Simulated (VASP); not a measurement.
# Sc (I4/mmm) in VASP: a series of runs

The runs below take Sc through single point, with r2SCAN.

Everything below comes from runs of VASP 6.6.1. Logs are shortened: lines on timing, memory, paths and dates and some standing lists are left out, and cuts for length are marked.

**1. The cell of the first run**

It takes space group I4/mmm (No. 139, tetragonal). Conventional cell: a = 3.211 Å, b = 3.211 Å, c = 4.178 Å, α = 90.00°, β = 90.00°, γ = 90.00°. Within 4.2 Å of Sc (site symmetry 4/mmm) lie 14 Sc at 3.09 to 4.18 Å.

**2. Single point, r2SCAN (strain +0.000 along x and y, -0.080 along z)**

POSCAR

```
Sc
1.0
    0.0000000000      2.2705000000      2.0888600000
    2.2705000000      0.0000000000      2.0888600000
    2.2705000000      2.2705000000      0.0000000000
Sc
1
Direct
    0.0000000000      0.0000000000      0.0000000000
```

INCAR.step1

```
PREC = Accurate
ENCUT = 520
ISMEAR = 0
SIGMA = 0.15
LREAL = False
LASPH = True
NELM = 60
NBANDS = 12
GGA = PE
ALGO = Normal
EDIFF = 1E-4
LWAVE = True
LCHARG = False
```

INCAR.step2

```
PREC = Accurate
ENCUT = 520
EDIFF = 1E-6
ISMEAR = 0
SIGMA = 0.15
LREAL = False
LASPH = True
NELM = 60
ALGO = Normal
ISIF = 2
LWAVE = False
LCHARG = False
METAGGA = R2SCAN
LMIXTAU = True
NBANDS = 12
ISTART = 1
```

KPOINTS

```
Automatic mesh
0
Gamma
  18 18 18
```

Potentials or basis: VASP PAW PBE potentials, release 64 (Sc_sv).

Run with:

```sh
$ cat potpaw_PBE.64/Sc_sv/POTCAR > POTCAR
$ cp INCAR.step1 INCAR
$ mpirun -np 1 vasp_std > vasp.out
$ cp INCAR.step2 INCAR
$ mpirun -np 1 vasp_std > vasp.out
```

OUTCAR:

```text
PREC = Accurate
   ENCUT = 520
   EDIFF = 1E-6
   ISMEAR = 0
   LREAL = False
   LASPH = True
   NELM = 60
   ISIF = 2
   METAGGA = R2SCAN
   ISTART = 1

 ion  position               nearest neighbor table
   1  0.000  0.000  0.000-

  LATTYP: Found a body centered tetragonal cell.
 ALAT       =     3.2109718934
 C/A-ratio  =     1.3010764774

  Lattice vectors:

 A1 = (   0.0000000000,  -2.2705000000,  -2.0888600000)
 A2 = (   0.0000000000,   2.2705000000,  -2.0888600000)
 A3 = (   2.2705000000,   0.0000000000,   2.0888600000)

Analysis of symmetry for initial positions (statically):
=====================================================================
 Subroutine PRICEL returns:
 Original cell was already a primitive cell.

 Routine SETGRP: Setting up the symmetry group for a
 body centered tetragonal supercell.

 Subroutine GETGRP returns: Found 16 space group operations
 (whereof 16 operations were pure point group operations)
 out of a pool of 16 trial point group operations.

The static configuration has the point symmetry D_4h.

Analysis of symmetry for dynamics (positions and initial velocities):
=====================================================================
 Subroutine PRICEL returns:
 Original cell was already a primitive cell.

 Routine SETGRP: Setting up the symmetry group for a
 body centered tetragonal supercell.

 Subroutine GETGRP returns: Found 16 space group operations
 (whereof 16 operations were pure point group operations)
 out of a pool of 16 trial point group operations.

The dynamic configuration has the point symmetry D_4h.

 Subroutine INISYM returns: Found 16 space group operations
 (whereof 16 operations are pure point group operations),
 and found     1 'primitive' translations

----------------------------------------------------------------------------------------

                                     Primitive cell

  volume of cell :      21.5369

  direct lattice vectors                    reciprocal lattice vectors
     0.000000000  2.270500000  2.088860000    -0.220215811  0.220215811  0.239365012
     2.270500000  0.000000000  2.088860000     0.220215811 -0.220215811  0.239365012
     2.270500000  2.270500000  0.000000000     0.220215811  0.220215811 -0.239365012

  length of vectors
     3.085207667  3.085207667  3.210971893     0.392792078  0.392792078  0.392792078

  position of ions in fractional coordinates (direct lattice)
     0.000000000  0.000000000  0.000000000

  ion indices of the primitive-cell ions
   primitive index   ion index
                 1           1

----------------------------------------------------------------------------------------

 KPOINTS: Automatic mesh

Automatic generation of k-mesh.
 Grid dimensions read from file:
 generate k-points for:   18   18   18

 Generating k-lattice:

  Cartesian coordinates                     Fractional coordinates (reciprocal lattice)
    -0.012234212  0.012234212  0.013298056     0.055555556  0.000000000  0.000000000
     0.012234212 -0.012234212  0.013298056     0.000000000  0.055555556  0.000000000
     0.012234212  0.012234212 -0.013298056     0.000000000  0.000000000  0.055555556

  Length of vectors
     0.021821782  0.021821782  0.021821782

  Shift w.r.t. Gamma in fractional coordinates (k-lattice)
     0.000000000  0.000000000  0.000000000

 Subroutine IBZKPT returns following result:
 ===========================================

 Found    480 irreducible k-points:

 Following reciprocal coordinates:
            Coordinates               Weight
  0.000000  0.000000  0.000000      1.000000
  0.055556  0.000000  0.000000      8.000000
  0.111111  0.000000  0.000000      8.000000
  0.166667  0.000000  0.000000      8.000000
  0.222222 -0.000000  0.000000      8.000000
  0.277778  0.000000  0.000000      8.000000
[... 16 lines left out ...]
 -0.277778  0.055556  0.000000      8.000000
 -0.222222  0.055556  0.000000      8.000000
 [... further k-points ...]
   k-points           NKPTS =    480   k-points in BZ     NKDIM =    480   number of bands    NBANDS=     12
   number of dos      NEDOS =    301   number of ions     NIONS =      1
   total plane-waves  NPLWV =  13824
   dimension x,y,z NGX =    24 NGY =   24 NGZ =   24
   dimension x,y,z NGXF=    48 NGYF=   48 NGZF=   48
   ions per type =               1
   NGX,Y,Z   is equivalent  to a cutoff of  12.93, 12.93, 12.43 a.u.
   NGXF,Y,Z  is equivalent  to a cutoff of  25.86, 25.86, 24.85 a.u.
 SYSTEM =  unknown system
   PREC   = accura    normal or accurate (medium, high low for compatibility)
   ISTART =      1    job   : 0-new  1-cont  2-samecut
   ICHARG =      0    charge: 1-file 2-atom 10-const
   ISPIN  =      1    spin polarized calculation?
   LNONCOLLINEAR =      F non collinear calculations
   LSORBIT =      F    spin-orbit coupling
   LASPH  =      T    aspherical Exc in radial PAW
   ENCUT  =  520.0 eV  38.22 Ry    6.18 a.u.   5.74  5.74  5.97*2*pi/ulx,y,z
   NELM   =     60;   NELMIN=  2; NELMDL=  0     # of ELM steps
   EDIFF  = 0.1E-05   stopping-criterion for ELM
   LREAL  =      F    real-space projection
   EDIFFG = 0.1E-04   stopping-criterion for IOM
   NSW    =      0    number of steps for IOM
   IBRION =     -1    ionic relax: 0-MD 1-quasi-New 2-CG
   NFREE  =      0    steps in history (QN), initial steepest desc. (CG)
   ISIF   =      2    stress and relaxation
   ISYM   =      2    0-nonsym 1-usesym 2-fastsym
   POTIM  = 0.5000    time-step for ionic-motion
   TEBEG  =    0.0;   TEEND  =   0.0 temperature during run
   PSTRESS=    0.0 pullay stress
   NELECT =      11.0000    total number of electrons
   NUPDOWN=      -1.0000    fix difference up-down
   EMIN   =  10.00;   EMAX   =-10.00  energy-range for DOS
   EFERMI =   0.00;   METHOD = LEGACY
   ISMEAR =     0;   SIGMA  =   0.15  broadening in eV -4-tet -1-fermi 0-gaus
   EFERMI_NEDOS =   21; number of points for ismear=-14 and -15
   IALGO  =     38    algorithm
   IMIX   =      4    mixing-type and parameters
     AMIX     =   0.40;   BMIX     =  1.00
     AMIX_MAG =   1.60;   BMIX_MAG =  1.00
  volume/ion in A,a.u.               =      21.54       145.34
  Fermi-wavevector in a.u.,A,eV,Ry     =   1.308614  2.472922 23.299582  1.712471
  Thomas-Fermi vector in A             =   2.439269
   LORBIT       =      0    0 simple, 1 ext, 2 COOP (PROOUT), +10 PAW based schemes
   METAGGA = R2SCAN    functional components
   LHFCALC =     F    Hartree Fock is set to
   AEXX    =    0.0000 exact exchange contribution
   IVDW    =     0    specifies the selected vdW correction
   LEPSILON=     F    determine dielectric tensor
   LRPA    =     F    only Hartree local field effects (RPA)
 non-spin polarized calculation
 Gauss-broadening in eV      SIGMA  =   0.15
  energy-cutoff  :      520.00
  volume of cell :       21.54
 maximum number of plane-waves:       592
   NGX = 11   NGY = 11   NGZ = 11

 number of electron      11.0000000 magnetization

 Free energy of the ion-electron system (eV)
  ---------------------------------------------------
  ext. energy  EPLUGINS =         0.00000000
  ---------------------------------------------------
  free energy    TOTEN  =       -11.19811388 eV

  energy without entropy =      -11.17982872  energy(sigma->0) =      -11.18897130

 E-fermi :   4.6455     XC(G=0): -11.2033

 val. band max:        4.6451942336   @ k =   0.5000   0.1667   0.3333
 cond. band min:       4.6512005078   @ k =  -0.3889   0.0000   0.1667
 fundamental gap:      0.0060062742
 Fermi energy:         4.6454594691

 k-point     1 :       0.0000    0.0000    0.0000
  band No.  band energies     occupation
      1     -46.5467      2.00000
      2     -23.8923      2.00000
      3     -23.8790      2.00000
      4     -23.8790      2.00000
      5      -1.1649      2.00000
      6       6.4780      0.00000
      7       6.4780      0.00000
      8       7.0110      0.00000
      9       7.9857      0.00000
     10       8.6297      0.00000
     11      18.4464      0.00000
     12      22.0081      0.00000

 k-point     2 :       0.0556    0.0000    0.0000
  band No.  band energies     occupation
      1     -46.5434      2.00000
      2     -23.9070      2.00000
      3     -23.8862      2.00000
      4     -23.8825      2.00000
      5      -1.0712      2.00000
      6       6.4440      0.00000
      7       6.5116      0.00000
      8       7.0015      0.00000
      9       7.9668      0.00000
     10       8.5942      0.00000
     11      18.5533      0.00000
     12      21.5707      0.00000

 k-point     3 :       0.1111    0.0000    0.0000
  band No.  band energies     occupation
      1     -46.5339      2.00000
      2     -23.9639      2.00000
      3     -23.8926      2.00000
      4     -23.8920      2.00000
      5      -0.7959      2.00000
      6       6.3001      0.00000
      7       6.5914      0.00000
      8       7.0241      0.00000
      9       7.9357      0.00000
     10       8.5054      0.00000
     11      18.7911      0.00000
     12      20.4551      0.00000
[... 286 lines left out ...]
 k-point    23 :      -0.2778    0.0556    0.0000
  band No.  band energies     occupation
      1     -46.4752      2.00000
      2     -24.2942      2.00000
      3     -23.9467      2.00000
      4     -23.9427      2.00000
      5       1.1174      2.00000
      6       5.3306      0.00000
      7       6.5436      0.00000
      8       6.9832      0.00000
      9       8.3460      0.00000
     10       8.8573      0.00000
     11      15.9980      0.00000
     12      18.9424      0.00000

 k-point    24 :      -0.2222    0.0556    0.0000
  band No.  band energies     occupation
      1     -46.4942      2.00000
      2     -24.1845      2.00000
      3     -23.9350      2.00000
      4     -23.9266      2.00000
      5       0.4543      2.00000
      6       5.6103      0.00000
      7       6.6878      0.00000
      8       7.0745      0.00000
      9       7.9803      0.00000
     10       8.6581      0.00000
     11      17.2467      0.00000
     12      19.3365      0.00000

 [... further k-points ...]

------------------------ aborting loop because EDIFF is reached ----------------------------------------

  FORCE on cell =-STRESS in cart. coord.  units (eV):
  Direction    XX          YY          ZZ          XY          YZ          ZX
  --------------------------------------------------------------------------------------
  -------------------------------------------------------------------------------------
  Total        1.3241398      1.3241398      1.4448386      0.0000000     -0.0000000     -0.0000000
  in kB       98.5058662     98.5058662    107.4849265      0.0000000     -0.0000000     -0.0000000
  external PRESSURE =     101.4988863 kB  Pullay stress =       0.0000000 kB

 VOLUME and BASIS-vectors are now :
 -----------------------------------------------------------------------------
  energy-cutoff  :      520.00
  volume of cell :       21.54
      direct lattice vectors                 reciprocal lattice vectors
     0.000000000  2.270500000  2.088860000    -0.220215811  0.220215811  0.239365012
     2.270500000  0.000000000  2.088860000     0.220215811 -0.220215811  0.239365012
     2.270500000  2.270500000  0.000000000     0.220215811  0.220215811 -0.239365012

 POSITION                                       TOTAL-FORCE (eV/Angst)
 -----------------------------------------------------------------------------------
      0.00000      0.00000      0.00000         0.000000     -0.000000      0.000000
 -----------------------------------------------------------------------------------
    total drift:                                0.000000      0.000000      0.000000

  FREE ENERGIE OF THE ION-ELECTRON SYSTEM (eV)
  ---------------------------------------------------
  free  energy   TOTEN  =       -11.1981138781 eV

  energy  without entropy=      -11.1798287171  energy(sigma->0) =      -11.18897130
```

It took 5.3 min on 1 thread of Intel Xeon Platinum 8488C (Sapphire Rapids), shared host; peak memory 0.23 GiB.

Results:

- Free energy: -11.1981 eV
- Pressure: 10.1 GPa
- Band gap on the k mesh: zero (an odd number of electrons rules out a gap without spin polarisation)

Stress tensor (GPa, compression positive):
```
 9.85  0.00  0.00
 0.00  9.85  0.00
 0.00  0.00 10.75
```

Caveat: the cell differs from its parent crystal (strain +0.000 along x and y, -0.080 along z); the cell stands under pressure; the PAW data sets were made with another functional, which shifts forces and pressure a little.

[end of part 1 of 2]
